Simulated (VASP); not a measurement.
A run of VASP 6.6.1 is set up as follows.

The input INCAR:

```
ALGO = Normal ; EDIFF = 1E-7
EDIFFG = -0.01 ; ENCUT = 600
GGA = PE ; GGA_COMPAT = False
IBRION = 2 ; ISIF = 3
ISMEAR = -1 ; ISPIN = 2
LASPH = True ; LCHARG = False
LDAU = True ; LDAUJ = 0 0
LDAUL = 2 -1 ; LDAUPRINT = 1
LDAUTYPE = 2 ; LDAUU = 6 0
LMAXMIX = 4 ; LORBIT = 11
LREAL = False ; LWAVE = False
MAGMOM = 4.81 4.81 0.13 0.13 ; NELM = 200
NELMIN = 4 ; NSW = 50
PREC = Accurate ; SIGMA = 0.1
```

Contents of KPOINTS:

```
k-points
0
Gamma
  3 3 3
```

The input POSCAR:

```
MnO
1.0
    4.4560000000      2.2280000000      2.2280000000
    2.2280000000      4.4560000000      2.2280000000
    2.2280000000      2.2280000000      4.4560000000
Mn O
2 2
Direct
    0.0000000000      0.0000000000      0.0000000000
    0.5000000000      0.5000000000      0.5000000000
    0.2516000000      0.2514000000      0.2492000000
    0.7498000000      0.7485000000      0.7514000000
```

Potentials or basis: VASP PAW PBE potentials, release 64 (Mn_pv, O).

Launch:

```console
$ cat potpaw_PBE.64/Mn_pv/POTCAR potpaw_PBE.64/O/POTCAR > POTCAR
$ mpirun -np 1 vasp_std > vasp.out
```

(1) Estimate the relaxed cell.

(2) Predict the band gap on the k mesh.

(3) Estimate the site moments.

Answers

(1) a = 5.531 Å, b = 5.531 Å, c = 5.531 Å, α = 33.71°, β = 33.71°, γ = 33.71°.

(2) 0.48 eV.

(3) Mn +4.69; O +0.11 μB.

Caveat: the k points lie up to 0.77 Å⁻¹ apart in the final cell; the run started ferromagnetic, and an antiferromagnetic order may lie lower in energy.

Cost: the PBE+U cell relaxation behind this (4 atoms in its input) took 10 min of wall time on one MPI rank of Intel Xeon (Emerald Rapids). The host was shared, so the time is rough.
